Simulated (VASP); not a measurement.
# Si (a cell with a defect) in VASP: single point with PBE

Aim: the single point of Si (a cell with a defect) with PBE.

Everything below comes from runs of VASP 6.6.1. Logs are shortened: lines on timing, memory, paths and dates and some standing lists are left out, and cuts for length are marked.

## (1) The cell of the first run

The cell holds a defect, 17 atoms: a = 7.679 Å, b = 7.679 Å, c = 7.679 Å, α = 60.00°, β = 60.00°, γ = 60.00°.

## (2) Single point, PBE

Input file INCAR:

```
SYSTEM = Si
PREC = Accurate ; ENCUT = 400
EDIFF = 1E-6 ; ISMEAR = -1
SIGMA = 0.02 ; LREAL = .FALSE.
LASPH = .TRUE. ; NELM = 120
ALGO = Normal ; ISIF = 2
LWAVE = .FALSE. ; LCHARG = .FALSE.
GGA = PE ; NBANDS = 48
GGA_COMPAT = .FALSE.
```

Input file KPOINTS:

```
regular mesh
0
G
  2 2 2
  0 0 0
```

Input file POSCAR:

```
Si
1.0
    0.0000000000      5.4300000000      5.4300000000
    5.4300000000      0.0000000000      5.4300000000
    5.4300000000      5.4300000000      0.0000000000
Si
17
Direct
    0.0351381215     -0.0215469613      0.0022467772
    0.0958655617      0.1560128913      0.1278176796
    0.0163904236      0.0160220994      0.5054880295
    0.1374677716      0.1492173112      0.6291988950
    0.0180018416      0.5118876611     -0.0558103131
    0.1651473297      0.5948895028      0.1024033149
    0.0050828729      0.5062062615      0.4720073665
    0.1507366483      0.6417863720      0.5702578269
    0.4685082873      0.0596132597     -0.0014917127
    0.6743462247      0.0679926335      0.1483241252
    0.5097145488     -0.0269889503      0.5320902394
    0.6412430939      0.1258839779      0.6253314917
    0.5250828729      0.4379926335      0.0449907919
    0.3924125230      0.7208471455      0.1946224678
    0.5334898711      0.4985174954      0.5191436464
    0.6257366483      0.6331767956      0.6743922652
    0.7531952118      0.6889594843      0.1659208103
```

Potentials or basis: VASP PAW PBE potentials, release 64 (Si).

The run is started by

```
> cat potpaw_PBE.64/Si/POTCAR > POTCAR
> mpirun -np 1 vasp_std > vasp.out
```

OUTCAR:

```text
SYSTEM = Si
   PREC = Accurate
   ENCUT = 400
   EDIFF = 1E-6
   ISMEAR = -1
   LREAL = .FALSE.
   LASPH = .TRUE.
   NELM = 120
   ISIF = 2
   GGA = PE

 ion  position               nearest neighbor table
   1  0.035  0.978  0.002-  10 2.27   2 2.33   4 2.36   6 2.41  14 3.05
   2  0.096  0.156  0.128-   5 2.27   1 2.33   9 2.34   3 2.39  14 2.91
   3  0.016  0.016  0.505-  12 2.36   4 2.37   8 2.39   2 2.39
   4  0.137  0.149  0.629-   7 2.27   1 2.36  11 2.36   3 2.37
   5  0.018  0.512  0.944-  17 2.23   2 2.27   8 2.35   6 2.45
   6  0.165  0.595  0.102-  13 2.30   7 2.33   1 2.41   5 2.45  17 2.70  14 2.84
   7  0.005  0.506  0.472-   4 2.27   6 2.33   8 2.39  16 2.45  17 3.13
   8  0.151  0.642  0.570-   5 2.35   3 2.39   7 2.39  15 2.46  14 2.48
   9  0.469  0.060  0.999-   2 2.34  12 2.38  10 2.41  14 2.47  17 2.73
  10  0.674  0.068  0.148-   1 2.27  13 2.33   9 2.41  11 2.42  17 2.60
  11  0.510  0.973  0.532-  16 2.14   4 2.36  12 2.38  10 2.42
  12  0.641  0.126  0.625-  15 2.35   3 2.36   9 2.38  11 2.38
  13  0.525  0.438  0.045-   6 2.30  10 2.33  16 2.37  14 2.49
  14  0.392  0.721  0.195-   9 2.47   8 2.48  13 2.49  17 2.56  15 2.63   6 2.84   2 2.91   1 3.05

  15  0.533  0.499  0.519-  12 2.35  16 2.41   8 2.46  17 2.50  14 2.63
  16  0.626  0.633  0.674-  11 2.14  13 2.37  15 2.41   7 2.45
  17  0.753  0.689  0.166-   5 2.23  15 2.50  14 2.56  10 2.60   6 2.70   9 2.73   7 3.13

  LATTYP: Found a face centered cubic cell.
 ALAT       =    10.8600000000

  Lattice vectors:

 A1 = (   0.0000000000,   5.4300000000,   5.4300000000)
 A2 = (   5.4300000000,   0.0000000000,   5.4300000000)
 A3 = (   5.4300000000,   5.4300000000,   0.0000000000)

Analysis of symmetry for initial positions (statically):
=====================================================================
 Subroutine PRICEL returns:
 Original cell was already a primitive cell.

 Routine SETGRP: Setting up the symmetry group for a
 face centered cubic supercell.

 Subroutine GETGRP returns: Found  1 space group operations
 (whereof  1 operations were pure point group operations)
 out of a pool of 48 trial point group operations.

The static configuration has the point symmetry C_1 .

Analysis of symmetry for dynamics (positions and initial velocities):
=====================================================================
 Subroutine PRICEL returns:
 Original cell was already a primitive cell.

 Routine SETGRP: Setting up the symmetry group for a
 face centered cubic supercell.

 Subroutine GETGRP returns: Found  1 space group operations
 (whereof  1 operations were pure point group operations)
 out of a pool of 48 trial point group operations.

The dynamic configuration has the point symmetry C_1 .

 Subroutine INISYM returns: Found  1 space group operations
 (whereof  1 operations are pure point group operations),
 and found     1 'primitive' translations

----------------------------------------------------------------------------------------

                                     Primitive cell

  volume of cell :     320.2060

  direct lattice vectors                    reciprocal lattice vectors
     0.000000000  5.430000000  5.430000000    -0.092081031  0.092081031  0.092081031
     5.430000000  0.000000000  5.430000000     0.092081031 -0.092081031  0.092081031
     5.430000000  5.430000000  0.000000000     0.092081031  0.092081031 -0.092081031

  length of vectors
     7.679179644  7.679179644  7.679179644     0.159489025  0.159489025  0.159489025

  position of ions in fractional coordinates (direct lattice)
     0.035138121  0.978453039  0.002246777
     0.095865562  0.156012891  0.127817680
     0.016390424  0.016022099  0.505488030
     0.137467772  0.149217311  0.629198895
     0.018001842  0.511887661  0.944189687
     0.165147330  0.594889503  0.102403315
[... 9 lines left out ...]
     0.625736648  0.633176796  0.674392265
     0.753195212  0.688959484  0.165920810

  ion indices of the primitive-cell ions
   primitive index   ion index
                 1           1
                 2           2
                 3           3
                 4           4
                 5           5
                 6           6
[... 9 lines left out ...]
                16          16
                17          17

----------------------------------------------------------------------------------------

 KPOINTS: regular mesh

Automatic generation of k-mesh.
 Grid dimensions read from file:
 generate k-points for:    2    2    2

 Generating k-lattice:

  Cartesian coordinates                     Fractional coordinates (reciprocal lattice)
    -0.046040516  0.046040516  0.046040516     0.500000000  0.000000000  0.000000000
     0.046040516 -0.046040516  0.046040516     0.000000000  0.500000000  0.000000000
     0.046040516  0.046040516 -0.046040516     0.000000000  0.000000000  0.500000000

  Length of vectors
     0.079744512  0.079744512  0.079744512

  Shift w.r.t. Gamma in fractional coordinates (k-lattice)
     0.000000000  0.000000000  0.000000000

 Subroutine IBZKPT returns following result:
 ===========================================

 Found      8 irreducible k-points:

 Following reciprocal coordinates:
            Coordinates               Weight
  0.000000  0.000000  0.000000      1.000000
  0.500000  0.000000  0.000000      1.000000
  0.000000  0.500000  0.000000      1.000000
  0.000000  0.000000  0.500000      1.000000
  0.500000  0.500000  0.500000      1.000000
  0.500000  0.500000  0.000000      1.000000
  0.000000  0.500000  0.500000      1.000000
  0.500000  0.000000  0.500000      1.000000
   k-points           NKPTS =      8   k-points in BZ     NKDIM =      8   number of bands    NBANDS=     48
   number of dos      NEDOS =    301   number of ions     NIONS =     17
   total plane-waves  NPLWV = 125000
   dimension x,y,z NGX =    50 NGY =   50 NGZ =   50
   dimension x,y,z NGXF=   100 NGYF=  100 NGZF=  100
   ions per type =              17
   NGX,Y,Z   is equivalent  to a cutoff of  10.82, 10.82, 10.82 a.u.
   NGXF,Y,Z  is equivalent  to a cutoff of  21.65, 21.65, 21.65 a.u.
 SYSTEM =  Si
   PREC   = accura    normal or accurate (medium, high low for compatibility)
   ISTART =      0    job   : 0-new  1-cont  2-samecut
   ICHARG =      2    charge: 1-file 2-atom 10-const
   ISPIN  =      1    spin polarized calculation?
   LNONCOLLINEAR =      F non collinear calculations
   LSORBIT =      F    spin-orbit coupling
   LASPH  =      T    aspherical Exc in radial PAW
   ENCUT  =  400.0 eV  29.40 Ry    5.42 a.u.  12.52 12.52 12.52*2*pi/ulx,y,z
   NELM   =    120;   NELMIN=  2; NELMDL= -5     # of ELM steps
   EDIFF  = 0.1E-05   stopping-criterion for ELM
   LREAL  =      F    real-space projection
   EDIFFG = 0.1E-04   stopping-criterion for IOM
   NSW    =      0    number of steps for IOM
   IBRION =     -1    ionic relax: 0-MD 1-quasi-New 2-CG
   NFREE  =      0    steps in history (QN), initial steepest desc. (CG)
   ISIF   =      2    stress and relaxation
   ISYM   =      2    0-nonsym 1-usesym 2-fastsym
   POTIM  = 0.5000    time-step for ionic-motion
   TEBEG  =    0.0;   TEEND  =   0.0 temperature during run
   PSTRESS=    0.0 pullay stress
   NELECT =      68.0000    total number of electrons
   NUPDOWN=      -1.0000    fix difference up-down
   EMIN   =  10.00;   EMAX   =-10.00  energy-range for DOS
   EFERMI =   0.00;   METHOD = LEGACY
   ISMEAR =    -1;   SIGMA  =   0.02  broadening in eV -4-tet -1-fermi 0-gaus
   EFERMI_NEDOS =   21; number of points for ismear=-14 and -15
   IALGO  =     38    algorithm
   IMIX   =      4    mixing-type and parameters
     AMIX     =   0.40;   BMIX     =  1.00
     AMIX_MAG =   1.60;   BMIX_MAG =  1.00
  volume/ion in A,a.u.               =      18.84       127.11
  Fermi-wavevector in a.u.,A,eV,Ry     =   0.976715  1.845724 12.979587  0.953973
  Thomas-Fermi vector in A             =   2.107356
   LORBIT       =      0    0 simple, 1 ext, 2 COOP (PROOUT), +10 PAW based schemes
   GGA     = PE    functional components
   LHFCALC =     F    Hartree Fock is set to
   AEXX    =    0.0000 exact exchange contribution
   IVDW    =     0    specifies the selected vdW correction
   LEPSILON=     F    determine dielectric tensor
   LRPA    =     F    only Hartree local field effects (RPA)
 non-spin polarized calculation
  energy-cutoff  :      400.00
  volume of cell :      320.21
 maximum number of plane-waves:      5817
   NGX = 25   NGY = 25   NGZ = 25

 number of electron      67.9999998 magnetization

 Free energy of the ion-electron system (eV)
  ---------------------------------------------------
  ext. energy  EPLUGINS =         0.00000000
  ---------------------------------------------------
  free energy    TOTEN  =       -86.85159723 eV

  energy without entropy =      -86.85116376  energy(sigma->0) =      -86.85138050

 E-fermi :   6.6781     XC(G=0):  -9.7263

 val. band max:        6.5797167189   @ k =   0.0000   0.0000   0.0000
 cond. band min:       6.7763780087   @ k =   0.0000   0.0000   0.0000
 fundamental gap:      0.1966612898
 Fermi energy:         6.6781179025

 k-point     1 :       0.0000    0.0000    0.0000
  band No.  band energies     occupation
      1      -6.0259      2.00000
      2      -3.6499      2.00000
      3      -3.4977      2.00000
      4      -3.4488      2.00000
      5      -3.3320      2.00000
      6      -2.6322      2.00000
[... 38 lines left out ...]
     45       8.7113      0.00000
     46       8.8904      0.00000

 k-point     2 :       0.5000    0.0000    0.0000
  band No.  band energies     occupation
      1      -5.3015      2.00000
      2      -5.1225      2.00000
      3      -3.5917      2.00000
      4      -3.2349      2.00000
      5      -3.1451      2.00000
      6      -3.1142      2.00000
[... 286 lines left out ...]
 k-point     8 :       0.5000    0.0000    0.5000
  band No.  band energies     occupation
      1      -5.0139      2.00000
      2      -4.9540      2.00000
      3      -4.0180      2.00000
      4      -3.9324      2.00000
      5      -3.7550      2.00000
      6      -3.5081      2.00000
[... 38 lines left out ...]
     45      10.2186      0.00000
     46      10.4650      0.00000
 [bands above 46 left out]

------------------------ aborting loop because EDIFF is reached ----------------------------------------

  FORCE on cell =-STRESS in cart. coord.  units (eV):
  Direction    XX          YY          ZZ          XY          YZ          ZX
  --------------------------------------------------------------------------------------
  -------------------------------------------------------------------------------------
  Total        7.8622145      6.2765444      7.0169360     -4.4146229     -1.5843951      0.4971532
  in kB       39.3392418     31.4052103     35.1098207    -22.0889316     -7.9276520      2.4875471
  external PRESSURE =      35.2847576 kB  Pullay stress =       0.0000000 kB

 VOLUME and BASIS-vectors are now :
 -----------------------------------------------------------------------------
  energy-cutoff  :      400.00
  volume of cell :      320.21
      direct lattice vectors                 reciprocal lattice vectors
     0.000000000  5.430000000  5.430000000    -0.092081031  0.092081031  0.092081031
     5.430000000  0.000000000  5.430000000     0.092081031 -0.092081031  0.092081031
     5.430000000  5.430000000  0.000000000     0.092081031  0.092081031 -0.092081031

 POSITION                                       TOTAL-FORCE (eV/Angst)
 -----------------------------------------------------------------------------------
      5.32520      0.20300      5.50380        -0.453449      0.294230      0.210993
      1.54120      1.21460      1.36770         0.168740      0.809021     -0.220491
      2.83180      2.83380      0.17600        -0.214834     -0.241261     -0.273468
      4.22680      4.16300      1.55670        -0.913424      0.487602     -0.924939
      7.90650      5.22470      2.87730        -0.061635      0.233837      0.263299
      3.78630      1.45280      4.12700        -0.140018     -0.872400     -0.173915
[... 9 lines left out ...]
      7.10010      7.05970      6.83590        -2.248917      1.814471     -1.794188
      4.64200      4.99080      7.83090         1.072306     -0.603846     -0.830844
 -----------------------------------------------------------------------------------
    total drift:                                0.000045     -0.000028      0.000211

  FREE ENERGIE OF THE ION-ELECTRON SYSTEM (eV)
  ---------------------------------------------------
  free  energy   TOTEN  =       -86.8515972312 eV

  energy  without entropy=      -86.8511637596  energy(sigma->0) =      -86.85138050
```

Run time: 2.1 min. Hardware: 1 thread of Intel Xeon 8481C, shared host; peak memory 0.34 GiB.

Results:

- Free energy: -86.8516 eV
- Pressure: 3.5 GPa
- Largest force: 3.401 eV/Å
- Band gap on the k mesh: zero (bands 34 and 35 overlap by 0.48 eV)

Forces in eV/Å, atoms in the order of the input:
```
Si  -0.453  0.294  0.211
Si   0.169  0.809 -0.220
Si  -0.215 -0.241 -0.273
Si  -0.913  0.488 -0.925
Si  -0.062  0.234  0.263
Si  -0.140 -0.872 -0.174
Si   1.375 -0.279  0.338
Si   0.172 -0.036  0.518
Si  -0.511  0.709  0.286
Si   0.276 -0.219 -1.289
Si   1.251 -1.830  2.264
Si   0.164  0.200 -0.110
Si   0.985 -0.177  1.347
Si  -1.085  0.333  0.194
Si   0.165 -0.623  0.195
Si  -2.249  1.814 -1.794
Si   1.072 -0.604 -0.831
```

Stress tensor (GPa, compression positive):
```
 3.93 -2.21  0.25
-2.21  3.14 -0.79
 0.25 -0.79  3.51
```

Caveat: the k points lie up to 0.50 Å⁻¹ apart.

The gap in the log of VASP goes by the Fermi energy; the results here count the filled bands.